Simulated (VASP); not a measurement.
# GaAs in VASP: a series of runs

Aim: see how the results for GaAs move with the level of theory and the settings. Levels: PBE, HSE06. Tasks: single point.

Everything below comes from runs of VASP 6.6.1. Logs are shortened: lines on timing, memory, paths and dates and some standing lists are left out, and cuts for length are marked.

## 1. The cell of the first run

The typed cell holds 2 atoms: a = 3.813 Å, b = 3.813 Å, c = 3.813 Å, α = 60.00°, β = 60.00°, γ = 60.00°.

## 2. Single point, PBE (atoms moved at random)

The input, INCAR:

```
SYSTEM = GaAs
PREC     = Accurate       ! precision mode
ENCUT    = 520            ! plane-wave cutoff, eV
EDIFF    = 1E-6           ! SCF threshold, eV
ISMEAR   = -1             ! smearing method
SIGMA    = 0.05           ! smearing width, eV
LREAL    = .FALSE.        ! projectors in reciprocal space
LASPH    = .TRUE.         ! aspherical terms in the spheres
NELM     = 80             ! most SCF steps
ALGO     = Normal         ! electronic algorithm
ISIF     = 2              ! what is computed and relaxed
LWAVE    = .FALSE.        ! write WAVECAR
LCHARG   = .FALSE.        ! write CHGCAR
GGA      = PE             ! functional
NBANDS   = 16             ! bands
```

The input, KPOINTS:

```
Automatic mesh
0
G
  9 9 9
  0 0 0
```

The input, POSCAR:

```
GaAs
1.0
    0.0000000000      2.6958900000      2.6958900000
    2.6958900000      0.0000000000      2.6958900000
    2.6958900000      2.6958900000      0.0000000000
Ga As
1 1
Direct
   -0.0143920000      0.0106050000     -0.0042500000
    0.4866050000      0.4974330000      0.5032150000
```

Potentials or basis: VASP PAW PBE potentials, release 64 (Ga_d, As).

Launch:

```console
$ cat potpaw_PBE.64/Ga_d/POTCAR potpaw_PBE.64/As/POTCAR > POTCAR
$ mpirun -np 1 vasp_std > vasp.out
```

OUTCAR:

```text
SYSTEM = GaAs
   PREC = Accurate
   ENCUT = 520
   EDIFF = 1E-6
   ISMEAR = -1
   LREAL = .FALSE.
   LASPH = .TRUE.
   NELM = 80
   ISIF = 2
   GGA = PE

 ion  position               nearest neighbor table
   1  0.986  0.011  0.996-   2 2.66   2 2.67   2 2.68   2 2.71   2 2.72   2 2.73
   2  0.487  0.497  0.503-   1 2.66   1 2.67   1 2.68   1 2.71   1 2.72   1 2.73

  LATTYP: Found a face centered cubic cell.
 ALAT       =     5.3917800000

  Lattice vectors:

 A1 = (   0.0000000000,   2.6958900000,   2.6958900000)
 A2 = (   2.6958900000,   0.0000000000,   2.6958900000)
 A3 = (   2.6958900000,   2.6958900000,   0.0000000000)

Analysis of symmetry for initial positions (statically):
=====================================================================
 Subroutine PRICEL returns:
 Original cell was already a primitive cell.

 Routine SETGRP: Setting up the symmetry group for a
 face centered cubic supercell.

 Subroutine GETGRP returns: Found  1 space group operations
 (whereof  1 operations were pure point group operations)
 out of a pool of 48 trial point group operations.

The static configuration has the point symmetry C_1 .

Analysis of symmetry for dynamics (positions and initial velocities):
=====================================================================
 Subroutine PRICEL returns:
 Original cell was already a primitive cell.

 Routine SETGRP: Setting up the symmetry group for a
 face centered cubic supercell.

 Subroutine GETGRP returns: Found  1 space group operations
 (whereof  1 operations were pure point group operations)
 out of a pool of 48 trial point group operations.

The dynamic configuration has the point symmetry C_1 .

 Subroutine INISYM returns: Found  1 space group operations
 (whereof  1 operations are pure point group operations),
 and found     1 'primitive' translations

----------------------------------------------------------------------------------------

                                     Primitive cell

  volume of cell :      39.1865

  direct lattice vectors                    reciprocal lattice vectors
     0.000000000  2.695890000  2.695890000    -0.185467508  0.185467508  0.185467508
     2.695890000  0.000000000  2.695890000     0.185467508 -0.185467508  0.185467508
     2.695890000  2.695890000  0.000000000     0.185467508  0.185467508 -0.185467508
[... 74 lines left out ...]
 SYSTEM =  GaAs
   PREC   = accura    normal or accurate (medium, high low for compatibility)
   ISTART =      0    job   : 0-new  1-cont  2-samecut
   ICHARG =      2    charge: 1-file 2-atom 10-const
   ISPIN  =      1    spin polarized calculation?
   LNONCOLLINEAR =      F non collinear calculations
   LSORBIT =      F    spin-orbit coupling
   LASPH  =      T    aspherical Exc in radial PAW
   ENCUT  =  520.0 eV  38.22 Ry    6.18 a.u.   7.09  7.09  7.09*2*pi/ulx,y,z
   NELM   =     80;   NELMIN=  2; NELMDL= -5     # of ELM steps
   EDIFF  = 0.1E-05   stopping-criterion for ELM
   LREAL  =      F    real-space projection
   EDIFFG = 0.1E-04   stopping-criterion for IOM
   NSW    =      0    number of steps for IOM
   IBRION =     -1    ionic relax: 0-MD 1-quasi-New 2-CG
   NFREE  =      0    steps in history (QN), initial steepest desc. (CG)
   ISIF   =      2    stress and relaxation
   ISYM   =      2    0-nonsym 1-usesym 2-fastsym
   POTIM  = 0.5000    time-step for ionic-motion
   TEBEG  =    0.0;   TEEND  =   0.0 temperature during run
   PSTRESS=    0.0 pullay stress
   NELECT =      18.0000    total number of electrons
   NUPDOWN=      -1.0000    fix difference up-down
   EMIN   =  10.00;   EMAX   =-10.00  energy-range for DOS
   EFERMI =   0.00;   METHOD = LEGACY
   ISMEAR =    -1;   SIGMA  =   0.05  broadening in eV -4-tet -1-fermi 0-gaus
   EFERMI_NEDOS =   21; number of points for ismear=-14 and -15
   IALGO  =     38    algorithm
   IMIX   =      4    mixing-type and parameters
     AMIX     =   0.40;   BMIX     =  1.00
     AMIX_MAG =   1.60;   BMIX_MAG =  1.00
  volume/ion in A,a.u.               =      19.59       132.22
  Fermi-wavevector in a.u.,A,eV,Ry     =   1.263146  2.387000 21.708605  1.595537
  Thomas-Fermi vector in A             =   2.396518
   LORBIT       =      0    0 simple, 1 ext, 2 COOP (PROOUT), +10 PAW based schemes
   GGA     = PE    functional components
   LHFCALC =     F    Hartree Fock is set to
   AEXX    =    0.0000 exact exchange contribution
   IVDW    =     0    specifies the selected vdW correction
   LEPSILON=     F    determine dielectric tensor
   LRPA    =     F    only Hartree local field effects (RPA)
 non-spin polarized calculation
  energy-cutoff  :      520.00
  volume of cell :       39.19
 maximum number of plane-waves:      1069
   NGX = 15   NGY = 15   NGZ = 15

 number of electron      18.0000002 magnetization

 Free energy of the ion-electron system (eV)
  ---------------------------------------------------
  ext. energy  EPLUGINS =         0.00000000
  ---------------------------------------------------
  free energy    TOTEN  =        -7.63457615 eV

  energy without entropy =       -7.62332303  energy(sigma->0) =       -7.62894959

 E-fermi :   5.2142     XC(G=0): -10.6004

 val. band max:        5.2141777002   @ k =  -0.2222   0.1111  -0.2222
 cond. band min:       5.2145291763   @ k =   0.2222   0.3333   0.0000
 fundamental gap:      0.0003514761
 Fermi energy:         5.2142432588

 k-point     1 :       0.0000    0.0000    0.0000
  band No.  band energies     occupation
      1      -9.5492      2.00000
      2      -9.5490      2.00000
      3      -9.5298      2.00000
      4      -9.5295      2.00000
      5      -9.5294      2.00000
      6      -7.8637      2.00000
[... 433 lines left out ...]
      3      -9.5334      2.00000
      4      -9.5197      2.00000
      5      -9.5173      2.00000
      6      -7.2648      2.00000
[... 8 lines left out ...]
     15      14.6972      0.00000
     16      14.8569      0.00000

 [... further k-points ...]
[... 5 lines left out ...]
  --------------------------------------------------------------------------------------
  -------------------------------------------------------------------------------------
  Total        0.0470071      0.0555189      0.0718165      0.0010755      0.0024959     -0.0019319
  in kB        1.9219294      2.2699439      2.9362856      0.0439737      0.1020478     -0.0789883
  external PRESSURE =       2.3760530 kB  Pullay stress =       0.0000000 kB

 VOLUME and BASIS-vectors are now :
 -----------------------------------------------------------------------------
  energy-cutoff  :      520.00
  volume of cell :       39.19
      direct lattice vectors                 reciprocal lattice vectors
     0.000000000  2.695890000  2.695890000    -0.185467508  0.185467508  0.185467508
     2.695890000  0.000000000  2.695890000     0.185467508 -0.185467508  0.185467508
     2.695890000  2.695890000  0.000000000     0.185467508  0.185467508 -0.185467508

 POSITION                                       TOTAL-FORCE (eV/Angst)
 -----------------------------------------------------------------------------------
      2.71302      5.34152      2.68568        -0.024861      0.036849     -0.053482
      2.69764      2.66845      2.65286         0.024861     -0.036849      0.053482
 -----------------------------------------------------------------------------------
    total drift:                               -0.000367      0.000224     -0.000053

  FREE ENERGIE OF THE ION-ELECTRON SYSTEM (eV)
  ---------------------------------------------------
  free  energy   TOTEN  =        -7.6345761491 eV

  energy  without entropy=       -7.6233230265  energy(sigma->0) =       -7.62894959
```

OSZICAR:

```text
N       E                     dE             d eps       ncg     rms          rms(c)
DAV:   1     0.802858114483E+02    0.80286E+02   -0.89279E+03 12096   0.164E+03
DAV:   2    -0.183955740323E+01   -0.82125E+02   -0.78468E+02 13488   0.314E+02
DAV:   3    -0.764612632385E+01   -0.58066E+01   -0.57667E+01 14152   0.627E+01
DAV:   4    -0.772013117597E+01   -0.74005E-01   -0.73993E-01 13976   0.770E+00
DAV:   5    -0.772106161455E+01   -0.93044E-03   -0.93042E-03 14512   0.810E-01    0.226E+00
DAV:   6    -0.763563329333E+01    0.85428E-01   -0.16516E-01 15928   0.713E+00    0.130E+00
DAV:   7    -0.763391514608E+01    0.17181E-02   -0.21583E-02 15400   0.979E-01    0.535E-01
DAV:   8    -0.763451877530E+01   -0.60363E-03   -0.28984E-03 14592   0.657E-01    0.622E-02
DAV:   9    -0.763457639179E+01   -0.57616E-04   -0.31213E-04 14856   0.289E-01    0.469E-02
DAV:  10    -0.763457363534E+01    0.27564E-05   -0.12837E-05 13992   0.329E-02    0.252E-02
DAV:  11    -0.763457639001E+01   -0.27547E-05   -0.95333E-06 14584   0.375E-02    0.160E-03
DAV:  12    -0.763457614912E+01    0.24089E-06   -0.52451E-07  9520   0.669E-03
   1 F= -.76345761E+01 E0= -.76289496E+01  d E =-.112531E-01
```

stdout:

```text
POSCAR found type information on POSCAR GaAs
 POSCAR found :  2 types and       2 ions
 scaLAPACK will be used
 LDA part: xc-table for (Slater+PW92), standard interpolation
 POSCAR, INCAR and KPOINTS ok, starting setup
 FFT: planning ... GRIDC
 FFT: planning ... GRID_SOFT
 FFT: planning ... GRID
 WAVECAR not read
 entering main loop
```

It took 5.9 min on 1 thread of AMD EPYC 7R13, shared host; peak memory 0.32 GiB.

What came out:

```yaml
Free_energy: -7.6346 eV
Pressure: 0.2 GPa
Largest_force: 0.070 eV/Å
Band_gap_on_the_k_mesh: zero (band 9 reaches 5.78 eV, above the bottom of band 10 at 2.77 eV)
```

Forces in eV/Å, atoms in the order of the input:
```
Ga  -0.025  0.037 -0.053
As   0.025 -0.037  0.053
```

Stress tensor (GPa, compression positive):
```
 0.19  0.00 -0.01
 0.00  0.23  0.01
-0.01  0.01  0.29
```

Caveat: the cell differs from its parent crystal (atoms moved at random).

## 3. Single point, HSE06

This run uses another cell than the first one, of 18.90 Å³/atom, 0.965 times its volume.

The input, POSCAR:

```
GaAs
1.0
    0.0000000000      2.6637641038      2.6637641038
    2.6637641038      0.0000000000      2.6637641038
    2.6637641038      2.6637641038      0.0000000000
Ga As
1 1
Direct
    0.0000000000      0.0000000000      0.0000000000
    0.5000000000      0.5000000000      0.5000000000
```

The input, INCAR.step1:

```
SYSTEM = GaAs
ALGO     = Normal         ! electronic algorithm
EDIFF    = 1E-5           ! SCF threshold, eV
ENCUT    = 520            ! plane-wave cutoff, eV
GGA      = PE             ! functional
ISIF     = 2              ! what is computed and relaxed
ISMEAR   = -1             ! smearing method
LASPH    = .TRUE.         ! aspherical terms in the spheres
LCHARG   = .FALSE.        ! write CHGCAR
LREAL    = .FALSE.        ! projectors in reciprocal space
LWAVE    = .TRUE.         ! write WAVECAR
NBANDS   = 16             ! bands
NELM     = 100            ! most SCF steps
PREC     = Accurate       ! precision mode
SIGMA    = 0.05           ! smearing width, eV
```

The input, INCAR.step2:

```
SYSTEM = GaAs
ALGO     = Normal         ! electronic algorithm
EDIFF    = 1E-6           ! SCF threshold, eV
ENCUT    = 520            ! plane-wave cutoff, eV
GGA      = PE             ! functional
HFSCREEN = 0.2079         ! screening, 1/A
ISIF     = 2              ! what is computed and relaxed
ISMEAR   = -1             ! smearing method
ISTART   = 1            
LASPH    = .TRUE.         ! aspherical terms in the spheres
LCHARG   = .FALSE.        ! write CHGCAR
LHFCALC  = .TRUE.         ! exact exchange
LREAL    = .FALSE.        ! projectors in reciprocal space
LWAVE    = .FALSE.        ! write WAVECAR
NBANDS   = 16             ! bands
NELM     = 100            ! most SCF steps
PREC     = Accurate       ! precision mode
PRECFOCK = Normal       
SIGMA    = 0.05           ! smearing width, eV
```

The input, KPOINTS:

```
k-points
0
G
  5 5 5
  0 0 0
```

Potentials or basis: VASP PAW PBE potentials, release 64 (Ga_d, As).

Launch:

```console
$ cat potpaw_PBE.64/Ga_d/POTCAR potpaw_PBE.64/As/POTCAR > POTCAR
$ cp INCAR.step1 INCAR
$ mpirun -np 1 vasp_std > vasp.out
$ cp INCAR.step2 INCAR
$ mpirun -np 1 vasp_std > vasp.out
```

Run time: 40 min. Hardware: 1 thread of Oxide Virtual Turin-like, shared host; peak memory 0.25 GiB.

The run converged. Its results:

```
Free energy            : -8.9276 eV
Pressure               : 0.0 GPa
Band gap on the k mesh : zero (band 9 reaches 5.96 eV, above the bottom of band 10 at 2.61 eV)
```

Levels at points of the mesh, in eV from the Fermi level:
```tsv
k point	band 7	band 8	band 9	band 10	band 11	band 12
(0.00, 0.00, 0.00)	-0.21	-0.21	-0.21	0.60	7.74	7.74
```

Caveat: the k points lie up to 0.41 Å⁻¹ apart; the PAW data sets were made with another functional, which shifts forces and pressure a little.
